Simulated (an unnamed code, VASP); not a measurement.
One calculation of RbSi6, two programs

The input INCAR:

```
PREC = Accurate
ENCUT = 600
EDIFF = 1E-7
ISMEAR = 0
SIGMA = 0.1
LREAL = False
LASPH = True
NELM = 80
ALGO = Normal
ISIF = 3
LWAVE = False
LCHARG = False
GGA = PE
IBRION = 2
NSW = 90
EDIFFG = -0.04
```

Contents of KPOINTS:

```
regular mesh
0
Gamma
  4 4 4
```

The input POSCAR:

```
RbSi6
1.0
   -3.1395541100      3.1395541100      3.1395541100
    3.1395541100     -3.1395541100      3.1395541100
    3.1395541100      3.1395541100     -3.1395541100
Rb Si
1 6
Direct
    0.0000000000      0.0000000000      0.0000000000
    0.7500000000      0.2500000000      0.5000000000
    0.2500000000      0.7500000000      0.5000000000
    0.5000000000      0.2500000000      0.7500000000
    0.7500000000      0.5000000000      0.2500000000
    0.5000000000      0.7500000000      0.2500000000
    0.2500000000      0.5000000000      0.7500000000
```

Input for the unnamed code:

```yaml
crystal:
  lattice:
    - [-3.13955411, 3.13955411, 3.13955411]
    - [3.13955411, -3.13955411, 3.13955411]
    - [3.13955411, 3.13955411, -3.13955411]
  atoms:
    - { symbol: Rb, position: [0.0, 0.0, 0.0] }
    - { symbol: Si, position: [0.75, 0.25, 0.5] }
    - { symbol: Si, position: [0.25, 0.75, 0.5] }
    - { symbol: Si, position: [0.5, 0.25, 0.75] }
    - { symbol: Si, position: [0.75, 0.5, 0.25] }
    - { symbol: Si, position: [0.5, 0.75, 0.25] }
    - { symbol: Si, position: [0.25, 0.5, 0.75] }
basis:
  ecutwfc: 420
kpoints:
  mp_grid: { grid: [4, 4, 4] }
hamiltonian:
  xc: pbe
scf:
  occupations: { method: gaussian, width: 0.1 }
  lower_state_search: "off"
output:
  forces: true
  stress: true
  eigenvalues: true
relax:
  adjacent_minimum: "off"
  f_tol: 0.04
  max_steps: 70
  cell: { stress_tol: 0.4 }
```

Alike in both runs: task relaxation of cell and atoms; functional PBE; k mesh 4 × 4 × 4; occupations gaussian, width 0.1 eV; no spin polarisation.

|  | VASP | unnamed code |
| --- | --- | --- |
| version | VASP 6.6.1 | unnamed code |
| potentials or method | VASP PAW PBE potentials, release 64 (Rb_sv, Si), cutoff 600 eV | scalar-relativistic, plane waves, PAW |
| valence electrons in the cell | 33 | 33 |

VASP gave:

| Quantity | Value |
| --- | --- |
| gap on the k mesh at the Fermi level, each at its own relaxed structure (eV) | none |
| relaxed volume (Å³/atom) | 22.48 |
| relaxed cell length with the largest relative difference (Å) | 5.891 |

Which values does the unnamed code return?

gap on the k mesh at the Fermi level, each at its own relaxed structure (eV): none; relaxed volume (Å³/atom): 22.36; relaxed cell length with the largest relative difference (Å): 5.880.

A gap of «none» marks a metal or a gap that the smearing closes.

Noted on VASP's run: the volume moved by over 15 %.

Run times:

- unnamed code: 5.1 s of wall time on 1 thread of an Intel Xeon 6975P-C (Granite Rapids), started by `dft run input.yaml --threads 1 --pin off --max-ram 2048MiB --backend cpu --events-out ev --progress --plain --runs-dir out`.

Each time is that of a single run on a host shared with other jobs, which can slow it. The unnamed code's time covers its whole relaxation, of 5 steps. The unnamed code was a development build.
